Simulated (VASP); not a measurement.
Here is a VASP 6.6.1 calculation.

The input INCAR:

```
SYSTEM = BP
ALGO = Normal
EDIFF = 1E-6
ENCUT = 500
GGA = PE
GGA_COMPAT = .FALSE.
ISIF = 2
ISMEAR = -1
LASPH = .TRUE.
LCHARG = .FALSE.
LREAL = .FALSE.
LWAVE = .FALSE.
NBANDS = 11
NELM = 120
PREC = Accurate
SIGMA = 0.02
```

The input KPOINTS:

```
k-points
0
G
  16 16 16
  0 0 0
```

File POSCAR:

```
BP
1.0
    0.0000000000      2.2690000000      2.2690000000
    2.2690000000      0.0000000000      2.2690000000
    2.2690000000      2.2690000000      0.0000000000
B P
1 1
Direct
    0.0000000000      0.0000000000      0.0000000000
    0.2500000000      0.2500000000      0.2500000000
```

Potentials or basis: VASP PAW PBE potentials, release 64 (B, P).

Run with:

```console
$ cat potpaw_PBE.64/B/POTCAR potpaw_PBE.64/P/POTCAR > POTCAR
$ mpirun -np 1 vasp_std > vasp.out
```

What does it give for the pressure?

0.9 GPa.

Estimate the band gap on the k mesh.

1.25 eV (least direct gap 3.40 eV).

A k mesh can miss the band edges.

Time and hardware: the PBE single point behind this (2 atoms in its input) needed 10 s (wall time) on one MPI rank of Intel Xeon 6975P-C (Granite Rapids). The host was shared with other jobs, which can slow a run.
